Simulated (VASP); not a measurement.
# Ta in VASP: notebook

The runs below take Ta through single point, relaxation of cell and atoms, with PBEsol.

All numbers are computed with VASP 6.6.1; they aren't measurements. Logs are shortened: lines on timing, memory, paths and dates and some standing lists are left out, and cuts for length are marked.

## 1. The cell of the first run

The typed cell holds 3 atoms: a = 3.279 Å, b = 3.279 Å, c = 5.448 Å, α = 107.52°, β = 107.52°, γ = 90.00°.

## 2. Single point, PBEsol

Contents of INCAR:

```
PREC = Accurate
ENCUT = 500
EDIFF = 1E-6
ISMEAR = 0
SIGMA = 0.1
LREAL = F
LASPH = T
NELM = 120
ALGO = Normal
ISIF = 2
LWAVE = F
LCHARG = F
GGA = PS
NBANDS = 24
GGA_COMPAT = F
```

Contents of KPOINTS:

```
regular mesh
0
Gamma
  14 14 14
```

Contents of POSCAR:

```
Ta
1.0
    3.2793373643      0.0000000000      0.0000000000
    0.0000000000      3.2793373643      0.0000000000
   -1.6396686822     -1.6396686822      4.9295143660
Ta
3
Direct
    0.0000000000      0.0000000000      0.0000000000
    0.3333333333      0.3333333333      0.6666666667
    0.6666666667      0.6666666667      0.3333333333
```

Potentials or basis: VASP PAW PBE potentials, release 64 (Ta_pv).

Started as:

```console
cat potpaw_PBE.64/Ta_pv/POTCAR > POTCAR
mpirun -np 1 vasp_std > vasp.out
```

OUTCAR:

```text
PREC = Accurate
   ENCUT = 500
   EDIFF = 1E-6
   ISMEAR = 0
   LREAL = F
   LASPH = T
   NELM = 120
   ISIF = 2
   GGA = PS

 ion  position               nearest neighbor table
   1  0.000  0.000  0.000-   2 2.84   3 2.84   3 2.84   3 2.84   2 2.84   2 2.84   3 2.84   2 2.84
                             3 3.29   2 3.29
   2  0.333  0.333  0.667-   1 2.84   3 2.84   1 2.84   1 2.84   1 2.84   3 2.84   3 2.84   3 2.84
                             3 3.29   1 3.29
   3  0.667  0.667  0.333-   1 2.84   2 2.84   1 2.84   1 2.84   1 2.84   2 2.84   2 2.84   2 2.84
                             2 3.29   1 3.29

  LATTYP: Found a body centered tetragonal cell.
 ALAT       =     3.2793373643
 C/A-ratio  =     3.0064088066

  Lattice vectors:

 A1 = (   1.6396686822,  -1.6396686821,  -4.9295143660)
 A2 = (  -1.6396686821,   1.6396686822,  -4.9295143660)
 A3 = (   1.6396686821,   1.6396686821,   4.9295143660)

Analysis of symmetry for initial positions (statically):
=====================================================================
 Subroutine PRICEL returns following result:

  LATTYP: Found a body centered tetragonal cell.
 ALAT       =     3.2793373638
 C/A-ratio  =     1.0021362691

  Lattice vectors:

 A1 = (   1.6396686820,  -1.6396686823,  -1.6431714552)
 A2 = (  -1.6396686818,   1.6396686825,  -1.6431714557)
 A3 = (   1.6396686818,   1.6396686818,   1.6431714557)

   3 primitive cells build up your supercell.

 Routine SETGRP: Setting up the symmetry group for a
 body centered tetragonal supercell.

 Subroutine GETGRP returns: Found 16 space group operations
 (whereof 16 operations were pure point group operations)
 out of a pool of 16 trial point group operations.

The static configuration has the point symmetry D_4h.

Analysis of symmetry for dynamics (positions and initial velocities):
=====================================================================
 Subroutine PRICEL returns following result:

  LATTYP: Found a body centered tetragonal cell.
 ALAT       =     3.2793373638
 C/A-ratio  =     1.0021362691

  Lattice vectors:

 A1 = (   1.6396686820,  -1.6396686823,  -1.6431714552)
 A2 = (  -1.6396686818,   1.6396686825,  -1.6431714557)
 A3 = (   1.6396686818,   1.6396686818,   1.6431714557)

   3 primitive cells build up your supercell.

 Routine SETGRP: Setting up the symmetry group for a
 body centered tetragonal supercell.

 Subroutine GETGRP returns: Found 16 space group operations
 (whereof 16 operations were pure point group operations)
 out of a pool of 16 trial point group operations.

The dynamic configuration has the point symmetry D_4h.

 Subroutine INISYM returns: Found 16 space group operations
 (whereof 16 operations are pure point group operations),
 and found     3 'primitive' translations

----------------------------------------------------------------------------------------

                                     Primitive cell

  volume of cell :      17.6708

  direct lattice vectors                    reciprocal lattice vectors
     1.639668682 -1.639668682 -1.643171455     0.304939654  0.000000000 -0.304289609
    -1.639668682  1.639668682 -1.643171456     0.000000000  0.304939654 -0.304289609
     1.639668682  1.639668682  1.643171456     0.304939654  0.304939654  0.000000000

  length of vectors
     2.842013231  2.842013231  2.842013231     0.430790388  0.430790388  0.431249794

  position of ions in fractional coordinates (direct lattice)
     0.000000000  0.000000000  0.000000000

  ion indices of the primitive-cell ions
   primitive index   ion index
                 1           1

----------------------------------------------------------------------------------------

 KPOINTS: regular mesh

Automatic generation of k-mesh.
 Grid dimensions read from file:
 generate k-points for:   14   14   14

 Generating k-lattice:

  Cartesian coordinates                     Fractional coordinates (reciprocal lattice)
     0.021781404  0.000000000  0.007244991     0.071428571  0.000000000  0.000000000
     0.000000000  0.021781404  0.007244991     0.000000000  0.071428571  0.000000000
     0.000000000  0.000000000  0.014489981     0.000000000  0.000000000  0.071428571

  Length of vectors
     0.022954726  0.022954726  0.014489981

  Shift w.r.t. Gamma in fractional coordinates (k-lattice)
     0.000000000  0.000000000  0.000000000

 Subroutine IBZKPT returns following result:
 ===========================================

 Found    244 irreducible k-points:

 Following reciprocal coordinates:
            Coordinates               Weight
  0.000000  0.000000  0.000000      1.000000
  0.071429  0.000000  0.000000      8.000000
  0.142857  0.000000  0.000000      8.000000
  0.214286  0.000000  0.000000      8.000000
  0.285714  0.000000  0.000000      8.000000
  0.357143  0.000000  0.000000      8.000000
[... 16 lines left out ...]
  0.214286  0.142857  0.000000     16.000000
  0.285714  0.142857  0.000000     16.000000
 [... further k-points ...]
   k-points           NKPTS =    244   k-points in BZ     NKDIM =    244   number of bands    NBANDS=     24
   number of dos      NEDOS =    301   number of ions     NIONS =      3
   total plane-waves  NPLWV =  23040
   dimension x,y,z NGX =    24 NGY =   24 NGZ =   40
   dimension x,y,z NGXF=    48 NGYF=   48 NGZF=   80
   ions per type =               3
   NGX,Y,Z   is equivalent  to a cutoff of  12.17, 12.17, 12.21 a.u.
   NGXF,Y,Z  is equivalent  to a cutoff of  24.33, 24.33, 24.41 a.u.
 SYSTEM =  unknown system
   PREC   = accura    normal or accurate (medium, high low for compatibility)
   ISTART =      0    job   : 0-new  1-cont  2-samecut
   ICHARG =      2    charge: 1-file 2-atom 10-const
   ISPIN  =      1    spin polarized calculation?
   LNONCOLLINEAR =      F non collinear calculations
   LSORBIT =      F    spin-orbit coupling
   LASPH  =      T    aspherical Exc in radial PAW
   ENCUT  =  500.0 eV  36.75 Ry    6.06 a.u.   5.98  5.98  9.93*2*pi/ulx,y,z
   NELM   =    120;   NELMIN=  2; NELMDL= -5     # of ELM steps
   EDIFF  = 0.1E-05   stopping-criterion for ELM
   LREAL  =      F    real-space projection
   EDIFFG = 0.1E-04   stopping-criterion for IOM
   NSW    =      0    number of steps for IOM
   IBRION =     -1    ionic relax: 0-MD 1-quasi-New 2-CG
   NFREE  =      0    steps in history (QN), initial steepest desc. (CG)
   ISIF   =      2    stress and relaxation
   ISYM   =      2    0-nonsym 1-usesym 2-fastsym
   POTIM  = 0.5000    time-step for ionic-motion
   TEBEG  =    0.0;   TEEND  =   0.0 temperature during run
   PSTRESS=    0.0 pullay stress
   NELECT =      33.0000    total number of electrons
   NUPDOWN=      -1.0000    fix difference up-down
   EMIN   =  10.00;   EMAX   =-10.00  energy-range for DOS
   EFERMI =   0.00;   METHOD = LEGACY
   ISMEAR =     0;   SIGMA  =   0.10  broadening in eV -4-tet -1-fermi 0-gaus
   EFERMI_NEDOS =   21; number of points for ismear=-14 and -15
   IALGO  =     38    algorithm
   IMIX   =      4    mixing-type and parameters
     AMIX     =   0.40;   BMIX     =  1.00
     AMIX_MAG =   1.60;   BMIX_MAG =  1.00
  volume/ion in A,a.u.               =      17.67       119.25
  Fermi-wavevector in a.u.,A,eV,Ry     =   1.397829  2.641514 26.584774  1.953926
  Thomas-Fermi vector in A             =   2.521047
   LORBIT       =      0    0 simple, 1 ext, 2 COOP (PROOUT), +10 PAW based schemes
   GGA     = PS    functional components
   LHFCALC =     F    Hartree Fock is set to
   AEXX    =    0.0000 exact exchange contribution
   IVDW    =     0    specifies the selected vdW correction
   LEPSILON=     F    determine dielectric tensor
   LRPA    =     F    only Hartree local field effects (RPA)
 non-spin polarized calculation
 Gauss-broadening in eV      SIGMA  =   0.10
  energy-cutoff  :      500.00
  volume of cell :       53.01
 maximum number of plane-waves:      1365
   NGX = 11   NGY = 11   NGZ = 19

 number of electron      33.0000007 magnetization

 Free energy of the ion-electron system (eV)
  ---------------------------------------------------
  ext. energy  EPLUGINS =         0.00000000
  ---------------------------------------------------
  free energy    TOTEN  =       -37.66390454 eV

  energy without entropy =      -37.64437821  energy(sigma->0) =      -37.65414138

 E-fermi :   5.4507     XC(G=0): -12.8269

 val. band max:        5.4499228039   @ k =   0.1429   0.1429   0.0714
 cond. band min:       5.4546452981   @ k =  -0.4286   0.1429   0.1429
 fundamental gap:      0.0047224942
 Fermi energy:         5.4507469811

 k-point     1 :       0.0000    0.0000    0.0000
  band No.  band energies     occupation
      1     -28.3121      2.00000
      2     -28.3121      2.00000
      3     -28.1249      2.00000
      4     -28.1249      2.00000
      5     -28.1249      2.00000
      6     -28.1249      2.00000
[... 16 lines left out ...]
     23       9.5513      0.00000
     24      10.3600      0.00000

 k-point     2 :       0.0714    0.0000    0.0000
  band No.  band energies     occupation
      1     -28.3743      2.00000
      2     -28.3524      2.00000
      3     -28.1459      2.00000
      4     -28.0990      2.00000
      5     -28.0899      2.00000
      6     -28.0406      2.00000
[... 16 lines left out ...]
     23       9.5806      0.00000
     24      10.5616      0.00000

 k-point     3 :       0.1429    0.0000    0.0000
  band No.  band energies     occupation
      1     -28.4614      2.00000
      2     -28.4374      2.00000
      3     -28.1496      2.00000
      4     -28.0455      2.00000
      5     -28.0328      2.00000
      6     -27.9100      2.00000
[... 16 lines left out ...]
     23       9.7423      0.00000
     24      11.2171      0.00000
[... 514 lines left out ...]
 k-point    23 :       0.2143    0.1429    0.0000
  band No.  band energies     occupation
      1     -28.4989      2.00000
      2     -28.4512      2.00000
      3     -28.3069      2.00000
      4     -28.0230      2.00000
      5     -27.9446      2.00000
      6     -27.8985      2.00000
[... 16 lines left out ...]
     23       9.6630      0.00000
     24      10.3271      0.00000

 k-point    24 :       0.2857    0.1429    0.0000
  band No.  band energies     occupation
      1     -28.5580      2.00000
      2     -28.4783      2.00000
      3     -28.2489      2.00000
      4     -28.1007      2.00000
      5     -27.9792      2.00000
      6     -27.8458      2.00000
[... 16 lines left out ...]
     23      10.0455      0.00000
     24      10.5361      0.00000

 [... further k-points ...]

------------------------ aborting loop because EDIFF is reached ----------------------------------------

  FORCE on cell =-STRESS in cart. coord.  units (eV):
  Direction    XX          YY          ZZ          XY          YZ          ZX
  --------------------------------------------------------------------------------------
  -------------------------------------------------------------------------------------
  Total        0.0646550      0.0646550      0.0596795      0.0000000     -0.0000000     -0.0000000
  in kB        1.9540535      1.9540535      1.8036803      0.0000000     -0.0000000     -0.0000000
  external PRESSURE =       1.9039291 kB  Pullay stress =       0.0000000 kB

 VOLUME and BASIS-vectors are now :
 -----------------------------------------------------------------------------
  energy-cutoff  :      500.00
  volume of cell :       53.01
      direct lattice vectors                 reciprocal lattice vectors
     3.279337364  0.000000000  0.000000000     0.304939654  0.000000000  0.101429870
     0.000000000  3.279337364  0.000000000     0.000000000  0.304939654  0.101429870
    -1.639668682 -1.639668682  4.929514366     0.000000000  0.000000000  0.202859739

 POSITION                                       TOTAL-FORCE (eV/Angst)
 -----------------------------------------------------------------------------------
      0.00000      0.00000      0.00000         0.000000     -0.000000      0.000000
     -0.00000     -0.00000      3.28634        -0.000000      0.000000     -0.000000
      1.63967      1.63967      1.64317         0.000000      0.000000      0.000000
 -----------------------------------------------------------------------------------
    total drift:                                0.000000      0.000000      0.000000

  FREE ENERGIE OF THE ION-ELECTRON SYSTEM (eV)
  ---------------------------------------------------
  free  energy   TOTEN  =       -37.6639045395 eV

  energy  without entropy=      -37.6443782129  energy(sigma->0) =      -37.65414138
```

Run time: 4.8 min. Hardware: 1 thread of Oxide Virtual Turin-like, shared host; peak memory 0.29 GiB.

What came out:

| Property | Result |
| --- | --- |
| Free energy | -37.6639 eV |
| Pressure | 0.2 GPa |
| Band gap on the k mesh | zero (an odd number of electrons rules out a gap without spin polarisation) |

Caveat: the PAW data sets were made with another functional, which shifts forces and pressure a little; spin-orbit coupling is left out, which moves the levels of the heavy elements.

## 3. Relaxation of cell and atoms, PBEsol

Contents of INCAR:

```
SYSTEM = Ta
  ALGO = Normal
  EDIFF = 1E-7
  EDIFFG = -0.015
  ENCUT = 500
  GGA = PS
  GGA_COMPAT = .False.
  IBRION = 2
  ISIF = 3
  ISMEAR = 0
  LASPH = .True.
  LCHARG = .False.
  LREAL = .False.
  LWAVE = .False.
  NELM = 120
  NELMIN = 4
  NSW = 80
  PREC = Accurate
  SIGMA = 0.1
```

Contents of KPOINTS:

```
k-points
0
Gamma
  14 14 14
  0 0 0
```

Contents of POSCAR:

```
Ta
1.0
    3.2804820870      0.0000000000      0.0000000000
    0.0000000000      3.2804820870      0.0000000000
   -1.6402410435     -1.6402410435      4.9207231305
Ta
3
Direct
    0.0000000000      0.0000000000      0.0000000000
    0.3333333333      0.3333333333      0.6666666667
    0.6666666667      0.6666666667      0.3333333333
```

Potentials or basis: VASP PAW PBE potentials, release 64 (Ta_pv).

Started as:

```console
cat potpaw_PBE.64/Ta_pv/POTCAR > POTCAR
mpirun -np 1 vasp_std > vasp.out
```

Wall time 11 min (1 thread of Oxide Virtual Turin-like, shared host); peak memory 0.29 GiB.

The run converged. Its results:

```yaml
Free_energy: -37.6639 eV
Relaxed_volume: 17.69 Å³/atom
Relaxed_cell: a = 3.282 Å, b = 3.282 Å, c = 5.445 Å, α = 107.54°, β = 107.54°, γ = 90.00°
Space_group_after_relaxing_to_0.1_Å: Im-3m (No. 229)
Energy_gained_by_relaxing: 0.0 meV/atom
Ionic_steps: 3
Pressure_after_relaxing: 0.0 GPa
Band_gap_on_the_k_mesh: zero (an odd number of electrons rules out a gap without spin polarisation)
```

The path:
```
step  energy change (eV)  largest force (eV/Å)  pressure (GPa)  volume (Å³)
   1              0.0000                0.0000            0.41        52.95
   2              0.0006                0.0000           -0.96        53.31
   3             -0.0001                0.0000           -0.02        53.06
```

Final structure:
```yaml
crystal:
  lattice:
    - [3.28236, 0.00000, 0.00000]
    - [0.00000, 3.28236, 0.00000]
    - [-1.64118, -1.64118, 4.92529]
  atoms:
    - { symbol: Ta, position: [0.00000, 0.00000, 0.00000] }
    - { symbol: Ta, position: [0.33333, 0.33333, 0.66667] }
    - { symbol: Ta, position: [0.66667, 0.66667, 0.33333] }
```

Levels at points of the mesh, in eV from the Fermi level:
```
           k point  band 15  band 16  band 17  band 18  band 19  band 20
(0.00, 0.00, 0.00)     0.74     0.74     0.75     2.65     2.65     2.65
(0.50, 0.00, 0.00)    -0.97     0.07     0.07     1.72     2.14     2.14
(0.50, 0.50, 0.00)    -1.59    -0.25    -0.25     1.72     3.97     4.85
(0.00, 0.00, 0.50)     0.71     0.71     0.71     1.04     1.04     1.92
```

Caveat: the PAW data sets were made with another functional, which shifts forces and pressure a little; spin-orbit coupling is left out, which moves the levels of the heavy elements.
